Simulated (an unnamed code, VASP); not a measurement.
# One calculation of KCl, two programs

INCAR

```
SYSTEM = KCl
ALGO = Normal
EDIFF = 1E-6
ENCUT = 520
GGA = PE
ISIF = 2
ISMEAR = -1
LASPH = .TRUE.
LCHARG = .FALSE.
LREAL = .FALSE.
LWAVE = .FALSE.
NBANDS = 15
NELM = 80
PREC = Accurate
SIGMA = 0.02
```

The input KPOINTS:

```
k-points
0
G
  8 8 8
  0 0 0
```

File POSCAR:

```
KCl
1.0
    3.8069943893      0.0358260988      0.0358260988
    0.0358260988      3.8069943893      0.0358260988
    0.0358260988      0.0358260988      3.8069943893
K Cl
1 1
Direct
    0.0000000000      0.0000000000      0.0000000000
    0.5000000000      0.5000000000      0.5000000000
```

Input for the unnamed code:

```yaml
crystal:
  lattice:
    - [3.8069943893, 0.0358260988, 0.0358260988]
    - [0.0358260988, 3.8069943893, 0.0358260988]
    - [0.0358260988, 0.0358260988, 3.8069943893]
  atoms:
    - { symbol: K, position: [0.0, 0.0, 0.0] }
    - { symbol: Cl, position: [0.5, 0.5, 0.5] }
kpoints:
  mp_grid: { grid: [8, 8, 8] }
  band_path:
    path:
      - [0.0, 0.0, 0.0]
      - [0.0, 0.5, 0.0]
      - [0.5, 0.5, 0.0]
      - [0.5, 0.5, 0.5]
      - [0.0, 0.5, 0.5]
    npoints: 1
hamiltonian:
  xc: pbe
scf:
  occupations: { method: fermi_dirac, width: 0.02 }
  n_extra_bands: 4
output:
  forces: true
  stress: true
  eigenvalues: true
```

Change from the starting cell: shear_111 strain +2.9%.

Alike in both runs: task single point; functional PBE; k mesh 8 × 8 × 8; occupations fermi-dirac, width 0.02 eV; no spin polarisation.

|  | VASP | unnamed code |
| --- | --- | --- |
| version | VASP 6.6.1 | unnamed code |
| potentials or method | VASP PAW PBE potentials, release 64 (K_sv, Cl) | plane waves, PAW |
| plane-wave cutoff (eV) | 520 | 420 |
| valence electrons in the cell | 16 | 16 |

|  | VASP | unnamed code | unnamed code less VASP |
| --- | --- | --- | --- |
| gap on the k mesh at the Fermi level (eV) | 4.91 | 4.91 | +0.001 |
| pressure (GPa) | 0.5 | 0.5 | -0.02 |
| traceless stress, the component that is largest in VASP (GPa) | -0.08 | -0.08 | +0.003 |

Cost of the runs:

|  | unnamed code | VASP |
| --- | --- | --- |
| wall time | 3.4 s | not given |
| run on | 4 threads | 1 core |
| processor | not recorded | Intel Xeon Platinum 8259CL (Skylake/Cascade Lake) |
| launch command | `dft run input.yaml --threads 4 --pin off --max-ram 3686MiB --backend cpu --events-out ev --progress --plain --runs-dir out` | `mpirun -np 1 vasp_std > vasp.out` |

Each time is that of a single run on a host shared with other jobs, which can slow it. A run may also have computed things that aren't shown. The unnamed code was a development build.
